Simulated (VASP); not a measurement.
## SbAs: single point with PBE+D3(BJ)

System: SbAs, a slab with vacuum.

```
As Sb
1.0
     3.89200    0.00000    0.00000
    -1.94600    3.37057    0.00000
     0.00000    0.00000   28.00000
As Sb
1 1
Direct
  0.33333 0.66667 0.50582
  0.66667 0.33333 0.49418
```

```
Program                : VASP 6.6.1
Task                   : single point
Functional             : PBE
Dispersion             : D3(BJ)
Potentials or basis    : VASP PAW PBE potentials, release 64 (As, Sb)
Cutoff                 : 400 eV
k mesh                 : 9 × 9 × 1
Occupations            : gaussian, width 0.02 eV
Spin                   : no spin polarisation
Dipole correction      : yes
Further INCAR settings : ALGO = Normal; EDIFF = 1e-06; NBANDS = 12; NELMDL = -8
```

* Largest force: 2.928 eV/Å
* Band gap on the k mesh: zero (bands 5 and 6 overlap by 0.77 eV)
* Dispersion energy per atom: -0.226 eV

Forces on the atoms (eV/Å):
```
As   0.000  0.000  2.928
Sb   0.000  0.000 -2.928
```

Levels at points of the mesh, in eV from the Fermi level:
| k point | band 2 | band 3 | band 4 | band 5 | band 6 | band 7 | band 8 | band 9 |
| --- | --- | --- | --- | --- | --- | --- | --- | --- |
| (0.00, 0.00, 0.00) | -5.39 | -3.93 | -3.93 | -2.26 | 1.58 | 1.58 | 1.95 | 3.59 |

Run time: 37 s on 1 thread of Intel(R) Xeon(R) 6975P-C (Granite Rapids), on a shared host, peak memory 0.4 GiB.

Caveat: spin-orbit coupling is left out, which moves the levels of the heavy elements.
